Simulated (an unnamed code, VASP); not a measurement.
# ZnSe: VASP beside the unnamed code

```xyz
2
Lattice="0.0000 2.7836 2.7836 2.7836 0.0000 2.7836 2.7836 2.7836 0.0000" Properties=species:S:1:pos:R:3 pbc="T T T"
Zn    0.0000    0.0000    0.0000
Se    1.3918    1.3918    1.3918
```

Alike in both runs: functional LDA; k mesh 8 × 8 × 8; occupations gaussian, width 0.02 eV; no spin polarisation.

The unnamed code relaxed the structure, and its values are those at the end. VASP's run is a single point on that final structure, the one shown.

```csv
,VASP,unnamed code
version,VASP 6.6.1,unnamed code
potentials or method,"VASP PAW LDA potentials, release 64 (Zn, Se), cutoff 520 eV","scalar-relativistic, plane waves, PAW"
valence electrons in the cell,18,28
```

```tsv
	VASP	unnamed code	unnamed code less VASP
gap on the k mesh at the Fermi level (eV)	1.29	1.25	-0.043
least direct gap on the mesh (eV)	1.29	1.25	-0.043
pressure (GPa)	0.4	0.0	-0.39
```

LDA's correlation is that of Perdew and Zunger in VASP and of Perdew and Wang (1992) in the unnamed code. VASP's potentials hold 18 valence electrons a cell and the unnamed code's 28, so a difference there can come from the potentials and not from the codes.

Run times:

- unnamed code: 22 s of wall time on 2 threads of an Intel Xeon Platinum 8259CL (Skylake/Cascade Lake), started by `dft run input.yaml --threads 2 --pin off --max-ram 6144MiB --backend cpu --events-out ev --progress --plain --runs-dir out`.

Each time is that of a single run on a shared host, so it is rough. The unnamed code's time covers its whole relaxation, of 5 steps. The unnamed code was a development build. These times show the scale of the cost.
